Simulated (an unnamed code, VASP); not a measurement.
# Two plane-wave programs on Zn2Ga2O3

```
Zn Ga O
1.0
     3.08000    0.00000    0.00000
    -1.54000    2.66736    0.00000
     0.00000    0.00000   10.85000
Zn Ga O
2 2 3
Cartesian
  0.0000 0.0000 6.5100
  1.5400 0.8891 8.7885
  0.0000 0.0000 3.7975
  1.5400 0.8891 0.9765
  0.0000 0.0000 1.9530
  1.5400 0.8891 4.3943
  0.0000 1.7782 0.0000
```

Alike in both runs: task relaxation of cell and atoms; functional PBE; k mesh 4 × 4 × 1; occupations gaussian, width 0.15 eV; no spin polarisation.

|  | VASP | unnamed code |
| --- | --- | --- |
| version | VASP 6.6.1 | unnamed code |
| potentials or method | VASP PAW PBE potentials, release 64 (Zn, Ga_d, O) | scalar-relativistic, plane waves, PAW |
| plane-wave cutoff (eV) | 600 | 420 |
| valence electrons in the cell | 68 | 68 |

The unnamed code gave:

```
gap on the k mesh at the Fermi level, each at its own relaxed structure (eV)  : none
relaxed volume (Å³/atom)                                                      : 15.13
relaxed length of the cell vector where the two differ most in proportion (Å) : 13.307
```

Question: What did VASP give for the same quantities?

Answer: gap on the k mesh at the Fermi level, each at its own relaxed structure (eV): none; relaxed volume (Å³/atom): 14.81; relaxed length of the cell vector where the two differ most in proportion (Å): 12.979.

A gap of «none» marks a metal or a gap that the smearing closes.

The k mesh is coarse, so the values compare programs but aren't converged. Noted on VASP's run: the volume moved by over 15 %.

How long it took:

|  | VASP | unnamed code |
| --- | --- | --- |
| wall time | not given | 50 s |
| run on | 1 core | 1 thread |
| processor | Intel Xeon 6975P-C (Granite Rapids) | Intel Xeon at 2.7 GHz |
| launch command | `mpirun -np 1 vasp_std > vasp.out` | `dft run input.yaml --threads 1 --pin off --max-ram 2560MiB --backend cpu --events-out ev --progress --plain --runs-dir out` |

Each time is that of a single run on a host shared with other jobs, which can slow it. The unnamed code's time covers its whole relaxation, of 14 steps. The unnamed code was a development build. These times show the scale of the cost.
